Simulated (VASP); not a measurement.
# HfIn2Se5 (P6/mmm) in VASP: single point with PBE

Aim: the single point of HfIn2Se5 with PBE.

Everything below comes from runs of VASP 6.6.1. Logs are shortened: lines on timing, memory, paths and dates and some standing lists are left out, and cuts for length are marked.

### Step 1. The cell of the first run

It takes space group P6/mmm (No. 191, hexagonal). Conventional cell: a = 5.217 Å, b = 5.217 Å, c = 10.007 Å, α = 90.00°, β = 90.00°, γ = 120.00°. Hf (site symmetry 6/mmm) has 2 Se at 2.46 Å and 6 In at 3.01 Å within 3.2 Å. In (site symmetry -6m2) has 3 Hf at 3.01 Å and 3 In at 3.01 Å and 6 Se at 3.89 Å within 4.0 Å. Se (site symmetry 6mm) has 1 Hf at 2.46 Å and 1 Se at 2.55 Å within 3.2 Å. Se (site symmetry -6m2) has 12 Se at 3.01 to 3.95 Å within 4.0 Å. Within 3.4 Å of Se (site symmetry 6/mmm) lie 8 Se at 2.55 to 3.01 Å.

The cell was generated, and may not be a known phase.

### Step 2. Single point, PBE

Contents of INCAR:

```
PREC = Accurate
ENCUT = 500
EDIFF = 1E-6
ISMEAR = 0
SIGMA = 0.15
LREAL = False
LASPH = True
NELM = 120
ALGO = Normal
ISIF = 2
LWAVE = False
LCHARG = False
GGA = PE
NBANDS = 43
GGA_COMPAT = False
```

Contents of KPOINTS:

```
Automatic mesh
0
Gamma
  3 3 2
```

Contents of POSCAR:

```
HfIn2Se5
1.0
    5.2167994115      0.0000000000      0.0000000000
   -2.6083997057      4.5178808168      0.0000000000
    0.0000000000      0.0000000000     10.0070472181
Hf In Se
1 2 5
Direct
    0.0000000000      0.0000000000      0.5000000000
    0.3333333333      0.6666666667      0.5000000000
    0.6666666667      0.3333333333      0.5000000000
    0.0000000000      0.0000000000      0.2546591528
    0.0000000000      0.0000000000      0.7453408472
    0.3333333333      0.6666666667      0.0000000000
    0.6666666667      0.3333333333      0.0000000000
    0.0000000000      0.0000000000      0.0000000000
```

Potentials or basis: VASP PAW PBE potentials, release 64 (Hf_pv, In_d, Se).

Started as:

```
> cat potpaw_PBE.64/Hf_pv/POTCAR potpaw_PBE.64/In_d/POTCAR potpaw_PBE.64/Se/POTCAR > POTCAR
> mpirun -np 1 vasp_std > vasp.out
```

OUTCAR:

```text
PREC = Accurate
   ENCUT = 500
   EDIFF = 1E-6
   ISMEAR = 0
   LREAL = False
   LASPH = True
   NELM = 120
   ISIF = 2
   GGA = PE

 ion  position               nearest neighbor table
   1  0.000  0.000  0.500-   4 2.46   5 2.46   2 3.01   3 3.01   2 3.01   3 3.01   3 3.01   2 3.01

   2  0.333  0.667  0.500-   1 3.01   3 3.01   3 3.01   1 3.01   1 3.01   3 3.01
   3  0.667  0.333  0.500-   1 3.01   2 3.01   2 3.01   1 3.01   1 3.01   2 3.01
   4  0.000  0.000  0.255-   1 2.46   8 2.55
   5  0.000  0.000  0.745-   1 2.46   8 2.55
   6  0.333  0.667  0.000-
   7  0.667  0.333  0.000-
   8  0.000  0.000  0.000-   4 2.55   5 2.55

  LATTYP: Found a hexagonal cell.
 ALAT       =     5.2167994115
 C/A-ratio  =     1.9182349998

  Lattice vectors:

 A1 = (   5.2167994115,   0.0000000000,   0.0000000000)
 A2 = (  -2.6083997057,   4.5178808168,   0.0000000000)
 A3 = (   0.0000000000,   0.0000000000,  10.0070472181)

Analysis of symmetry for initial positions (statically):
=====================================================================
 Subroutine PRICEL returns:
 Original cell was already a primitive cell.

 Routine SETGRP: Setting up the symmetry group for a
 hexagonal supercell.

 Subroutine GETGRP returns: Found 24 space group operations
 (whereof 24 operations were pure point group operations)
 out of a pool of 24 trial point group operations.

The static configuration has the point symmetry D_6h.

Analysis of symmetry for dynamics (positions and initial velocities):
=====================================================================
 Subroutine PRICEL returns:
 Original cell was already a primitive cell.

 Routine SETGRP: Setting up the symmetry group for a
 hexagonal supercell.

 Subroutine GETGRP returns: Found 24 space group operations
 (whereof 24 operations were pure point group operations)
 out of a pool of 24 trial point group operations.

The dynamic configuration has the point symmetry D_6h.

 Subroutine INISYM returns: Found 24 space group operations
 (whereof 24 operations are pure point group operations),
 and found     1 'primitive' translations

----------------------------------------------------------------------------------------

                                     Primitive cell

  volume of cell :     235.8549

  direct lattice vectors                    reciprocal lattice vectors
     5.216799412  0.000000000  0.000000000     0.191688413  0.110671357  0.000000000
    -2.608399706  4.517880817  0.000000000     0.000000000  0.221342714  0.000000000
     0.000000000  0.000000000 10.007047218     0.000000000  0.000000000  0.099929577

  length of vectors
     5.216799412  5.216799411 10.007047218     0.221342714  0.221342714  0.099929577

  position of ions in fractional coordinates (direct lattice)
     0.000000000  0.000000000  0.500000000
     0.333333333  0.666666667  0.500000000
     0.666666667  0.333333333  0.500000000
     0.000000000  0.000000000  0.254659153
     0.000000000  0.000000000  0.745340847
     0.333333333  0.666666667  0.000000000
     0.666666667  0.333333333  0.000000000
     0.000000000  0.000000000  0.000000000

  ion indices of the primitive-cell ions
   primitive index   ion index
                 1           1
                 2           2
                 3           3
                 4           4
                 5           5
                 6           6
                 7           7
                 8           8

----------------------------------------------------------------------------------------

 KPOINTS: Automatic mesh

Automatic generation of k-mesh.
 Grid dimensions read from file:
 generate k-points for:    3    3    2

 Generating k-lattice:

  Cartesian coordinates                     Fractional coordinates (reciprocal lattice)
     0.063896138  0.036890452  0.000000000     0.333333333  0.000000000  0.000000000
     0.000000000  0.073780905  0.000000000     0.000000000  0.333333333  0.000000000
     0.000000000  0.000000000  0.049964789     0.000000000  0.000000000  0.500000000

  Length of vectors
     0.073780905  0.073780905  0.049964789

  Shift w.r.t. Gamma in fractional coordinates (k-lattice)
     0.000000000  0.000000000  0.000000000

 Subroutine IBZKPT returns following result:
 ===========================================

 Found      6 irreducible k-points:

 Following reciprocal coordinates:
            Coordinates               Weight
  0.000000  0.000000  0.000000      1.000000
  0.333333  0.000000  0.000000      6.000000
  0.333333  0.333333  0.000000      2.000000
  0.000000  0.000000  0.500000      1.000000
  0.333333  0.000000  0.500000      6.000000
  0.333333  0.333333  0.500000      2.000000
   k-points           NKPTS =      6   k-points in BZ     NKDIM =      6   number of bands    NBANDS=     43
   number of dos      NEDOS =    301   number of ions     NIONS =      8
   total plane-waves  NPLWV = 128000
   dimension x,y,z NGX =    40 NGY =   40 NGZ =   80
   dimension x,y,z NGXF=    80 NGYF=   80 NGZF=  160
   ions per type =               1   2   5
   NGX,Y,Z   is equivalent  to a cutoff of  12.75, 12.75, 13.29 a.u.
   NGXF,Y,Z  is equivalent  to a cutoff of  25.49, 25.49, 26.58 a.u.
 SYSTEM =  unknown system
   PREC   = accura    normal or accurate (medium, high low for compatibility)
   ISTART =      0    job   : 0-new  1-cont  2-samecut
   ICHARG =      2    charge: 1-file 2-atom 10-const
   ISPIN  =      1    spin polarized calculation?
   LNONCOLLINEAR =      F non collinear calculations
   LSORBIT =      F    spin-orbit coupling
   LASPH  =      T    aspherical Exc in radial PAW
   ENCUT  =  500.0 eV  36.75 Ry    6.06 a.u.   9.51  9.51 18.25*2*pi/ulx,y,z
   NELM   =    120;   NELMIN=  2; NELMDL= -5     # of ELM steps
   EDIFF  = 0.1E-05   stopping-criterion for ELM
   LREAL  =      F    real-space projection
   EDIFFG = 0.1E-04   stopping-criterion for IOM
   NSW    =      0    number of steps for IOM
   IBRION =     -1    ionic relax: 0-MD 1-quasi-New 2-CG
   NFREE  =      0    steps in history (QN), initial steepest desc. (CG)
   ISIF   =      2    stress and relaxation
   ISYM   =      2    0-nonsym 1-usesym 2-fastsym
   POTIM  = 0.5000    time-step for ionic-motion
   TEBEG  =    0.0;   TEEND  =   0.0 temperature during run
   PSTRESS=    0.0 pullay stress
   NELECT =      66.0000    total number of electrons
   NUPDOWN=      -1.0000    fix difference up-down
   EMIN   =  10.00;   EMAX   =-10.00  energy-range for DOS
   EFERMI =   0.00;   METHOD = LEGACY
   ISMEAR =     0;   SIGMA  =   0.15  broadening in eV -4-tet -1-fermi 0-gaus
   EFERMI_NEDOS =   21; number of points for ismear=-14 and -15
   IALGO  =     38    algorithm
   IMIX   =      4    mixing-type and parameters
     AMIX     =   0.40;   BMIX     =  1.00
     AMIX_MAG =   1.60;   BMIX_MAG =  1.00
  volume/ion in A,a.u.               =      29.48       198.95
  Fermi-wavevector in a.u.,A,eV,Ry     =   1.070799  2.023516 15.600576  1.146610
  Thomas-Fermi vector in A             =   2.206520
   LORBIT       =      0    0 simple, 1 ext, 2 COOP (PROOUT), +10 PAW based schemes
   GGA     = PE    functional components
   LHFCALC =     F    Hartree Fock is set to
   AEXX    =    0.0000 exact exchange contribution
   IVDW    =     0    specifies the selected vdW correction
   LEPSILON=     F    determine dielectric tensor
   LRPA    =     F    only Hartree local field effects (RPA)
 non-spin polarized calculation
 Gauss-broadening in eV      SIGMA  =   0.15
  energy-cutoff  :      500.00
  volume of cell :      235.85
 maximum number of plane-waves:      6018
 NGX is ok and might be reduce to    40

 number of electron      66.0000001 magnetization

 Free energy of the ion-electron system (eV)
  ---------------------------------------------------
  ext. energy  EPLUGINS =         0.00000000
  ---------------------------------------------------
  free energy    TOTEN  =       -30.76731154 eV

  energy without entropy =      -30.70130162  energy(sigma->0) =      -30.73430658

 E-fermi :   2.9943     XC(G=0):  -8.8260

 val. band max:        2.6644183902   @ k =   0.3333   0.0000   0.0000
 cond. band min:       3.0565384696   @ k =   0.0000   0.0000   0.0000
 fundamental gap:      0.3921200794
 Fermi energy:         2.9942932185

 k-point     1 :       0.0000    0.0000    0.0000
  band No.  band energies     occupation
      1     -28.0651      2.00000
      2     -27.9955      2.00000
      3     -27.9955      2.00000
      4     -11.9426      2.00000
      5     -11.8458      2.00000
      6     -11.6902      2.00000
[... 35 lines left out ...]
     42       6.3140      0.00000
     43       7.0168      0.00000

 k-point     2 :       0.3333    0.0000    0.0000
  band No.  band energies     occupation
      1     -28.0651      2.00000
      2     -27.9973      2.00000
      3     -27.9952      2.00000
      4     -11.8376      2.00000
      5     -11.7782      2.00000
      6     -11.7764      2.00000
[... 35 lines left out ...]
     42       5.9202      0.00000
     43       6.5667      0.00000

 k-point     3 :       0.3333    0.3333    0.0000
  band No.  band energies     occupation
      1     -28.0651      2.00000
      2     -27.9966      2.00000
      3     -27.9966      2.00000
      4     -11.9019      2.00000
      5     -11.7965      2.00000
      6     -11.7965      2.00000
[... 35 lines left out ...]
     42       6.4596      0.00000
     43       8.2167      0.00000

 k-point     4 :       0.0000    0.0000    0.5000
  band No.  band energies     occupation
      1     -28.0651      2.00000
      2     -27.9955      2.00000
      3     -27.9955      2.00000
      4     -11.9200      2.00000
      5     -11.8459      2.00000
      6     -11.6902      2.00000
[... 35 lines left out ...]
     42       6.1994      0.00000
     43       7.3458      0.00000

 k-point     5 :       0.3333    0.0000    0.5000
  band No.  band energies     occupation
      1     -28.0651      2.00000
      2     -27.9973      2.00000
      3     -27.9952      2.00000
      4     -11.8369      2.00000
      5     -11.7782      2.00000
      6     -11.7763      2.00000
[... 35 lines left out ...]
     42       5.9130      0.00000
     43       6.3978      0.00000

 k-point     6 :       0.3333    0.3333    0.5000
  band No.  band energies     occupation
      1     -28.0651      2.00000
      2     -27.9966      2.00000
      3     -27.9966      2.00000
      4     -11.9012      2.00000
      5     -11.7965      2.00000
      6     -11.7965      2.00000
[... 35 lines left out ...]
     42       6.2915      0.00000
     43       8.2795      0.00000

------------------------ aborting loop because EDIFF is reached ----------------------------------------

  FORCE on cell =-STRESS in cart. coord.  units (eV):
  Direction    XX          YY          ZZ          XY          YZ          ZX
  --------------------------------------------------------------------------------------
  -------------------------------------------------------------------------------------
  Total       -0.1101540     -0.1101540      0.9230685     -0.0000000      0.0000000      0.0000000
  in kB       -0.7482831     -0.7482831      6.2704639     -0.0000000      0.0000000      0.0000000
  external PRESSURE =       1.5912992 kB  Pullay stress =       0.0000000 kB

 VOLUME and BASIS-vectors are now :
 -----------------------------------------------------------------------------
  energy-cutoff  :      500.00
  volume of cell :      235.85
      direct lattice vectors                 reciprocal lattice vectors
     5.216799412  0.000000000  0.000000000     0.191688413  0.110671357  0.000000000
    -2.608399706  4.517880817  0.000000000     0.000000000  0.221342714  0.000000000
     0.000000000  0.000000000 10.007047218     0.000000000  0.000000000  0.099929577

 POSITION                                       TOTAL-FORCE (eV/Angst)
 -----------------------------------------------------------------------------------
      0.00000      0.00000      5.00352         0.000000     -0.000000      0.000000
     -0.00000      3.01192      5.00352        -0.000000      0.000000     -0.000000
      2.60840      1.50596      5.00352        -0.000000     -0.000000      0.000000
      0.00000      0.00000      2.54839         0.000000     -0.000000      0.016149
      0.00000      0.00000      7.45866        -0.000000      0.000000     -0.016149
     -0.00000      3.01192      0.00000        -0.000000     -0.000000      0.000000
      2.60840      1.50596      0.00000         0.000000      0.000000      0.000000
      0.00000      0.00000      0.00000         0.000000     -0.000000      0.000000
 -----------------------------------------------------------------------------------
    total drift:                                0.000000     -0.000000      0.000000

  FREE ENERGIE OF THE ION-ELECTRON SYSTEM (eV)
  ---------------------------------------------------
  free  energy   TOTEN  =       -30.7673115408 eV

  energy  without entropy=      -30.7013016250  energy(sigma->0) =      -30.73430658
```

Wall time 64 s (1 thread of Intel Xeon 8481C, shared host); peak memory 0.37 GiB.

Results:

```
Free energy            : -30.7673 eV
Pressure               : 0.2 GPa
Largest force          : 0.016 eV/Å
Band gap on the k mesh : zero (bands 33 and 34 overlap by 0.75 eV)
```

Forces on the atoms (eV/Å):
```
Hf   0.000  0.000  0.000
In   0.000  0.000  0.000
In   0.000  0.000  0.000
Se   0.000  0.000  0.016
Se   0.000  0.000 -0.016
Se   0.000  0.000  0.000
Se   0.000  0.000  0.000
Se   0.000  0.000  0.000
```

Caveat: the k points lie up to 0.46 Å⁻¹ apart, too coarse for converged energies and pressures of a metal; spin-orbit coupling is left out, which moves the levels of the heavy elements.

The gap in the log of VASP goes by the Fermi energy; the results here count the filled bands.